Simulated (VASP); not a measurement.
The system is FeO.

```xyz
2
Lattice="0.0000 2.3819 2.3819 2.3819 0.0000 2.3819 2.3819 2.3819 0.0000" Properties=species:S:1:pos:R:3 pbc="T T T"
Fe    0.0000    0.0000    0.0000
O     1.1909    1.1909    1.1909
```

Base run:

| Quantity | Value |
| --- | --- |
| Program | VASP 6.6.1 |
| Functional | LDA |
| Potentials or basis | VASP PAW LDA potentials, release 64 (Fe, O) |
| Cutoff | 600 eV |
| k mesh | 7 × 7 × 7 |
| Occupations | gaussian, width 0.05 eV |
| Spin | collinear spin |
| Starting moments | [1.81, -0.13] μB |
| Hubbard terms | Fe d U = 3.0 eV, J = 0.7 eV |

Its results: pressure -21.1 GPa.

Task: The run is repeated on the same cell with these changes: spin from collinear spin to no spin polarisation; further incar settings from ALGO = Normal; EDIFF = 1e-06; NBANDS = 18 to ALGO = Normal; EDIFF = 1e-06; NBANDS = 14. What comes out?

Result: Pressure -40.5 GPa.

Caveats: the cell stands under tension; a cell with one magnetic atom can't hold antiferromagnetic order, which such compounds often take (at least some runs); U without spin polarisation on a metal has little footing (at least some runs).

Timing: of two timed runs behind this (LDA+U single point; inputs of 2 atoms), the shorter took 10 s of wall time and the longer 25 s, on one MPI rank of Intel Xeon Platinum 8259CL (Skylake/Cascade Lake). Launch command: `mpirun -np 1 vasp_std > vasp.out`. The hosts were shared, so the times are rough.
